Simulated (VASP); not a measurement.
## C: relaxation of shape and atoms at fixed volume with LDA

C:

```
C
1.0
     2.12592    0.00000    0.00000
    -1.06296    1.84110    0.00000
     0.00000    0.00000    1.92643
C
2
Direct
  0.33333 0.66667 0.25000
  0.66667 0.33333 0.75000
```

| Quantity | Value |
| --- | --- |
| Program | VASP 6.6.1 |
| Task | relaxation of shape and atoms at fixed volume |
| Functional | LDA |
| Potentials or basis | VASP PAW LDA potentials, release 64 (C) |
| Cutoff | 600 eV |
| k mesh | 23 × 23 × 12 |
| Occupations | fermi-dirac, width 0.05 eV |
| Spin | no spin polarisation |
| Dipole correction | no |
| Further INCAR settings | ALGO = Normal; EDIFF = 1e-07; IBRION = 2; EDIFFG = -0.005; NSW = 50; ISIF = 4 |

| Property | Result |
| --- | --- |
| Energy gained by relaxing | 9.4 meV/atom |
| Ionic steps | 4 |
| Pressure after relaxing | 315.0 GPa |
| Band gap on the k mesh | zero (bands 4 and 5 overlap by 10.93 eV) |

Stress tensor (GPa, compression positive):
```
315.04   0.00   0.00
  0.00 315.04   0.00
  0.00   0.00 314.84
```

Step by step:
```csv
step,energy change (eV),largest force (eV/Å),pressure (GPa),volume (Å³)
1,0.0000,0.0000,316.98,7.54
2,-0.0141,0.0000,313.90,7.54
3,-0.0188,0.0000,315.07,7.54
4,-0.0188,0.0000,314.97,7.54
```

Final structure:
```cif
data_structure
_symmetry_space_group_name_H-M 'P 1'
_symmetry_Int_Tables_number 1
_cell_length_a 2.1039
_cell_length_b 2.1039
_cell_length_c 1.9670
_cell_angle_alpha 90.000
_cell_angle_beta 90.000
_cell_angle_gamma 120.000
_cell_volume 7.54
loop_
_atom_site_label
_atom_site_type_symbol
_atom_site_fract_x
_atom_site_fract_y
_atom_site_fract_z
_atom_site_occupancy
C1 C 0.33333 0.66667 0.25000 1
C2 C 0.66667 0.33333 0.75000 1
```

Levels at points of the mesh, in eV from the Fermi level:
| k point | band 1 | band 2 | band 3 | band 4 | band 5 | band 6 | band 7 | band 8 |
| --- | --- | --- | --- | --- | --- | --- | --- | --- |
| (0.00, 0.00, 0.00) | -28.44 | -4.05 | -0.97 | -0.97 | 8.26 | 8.26 | 11.90 | 17.22 |
| (0.00, 0.00, 0.50) | -20.95 | -20.95 | 5.64 | 5.64 | 5.64 | 5.64 | 15.92 | 15.92 |

It took 48 s on 1 thread of Intel Xeon 8481C, on a shared host, peak memory 0.13 GiB.
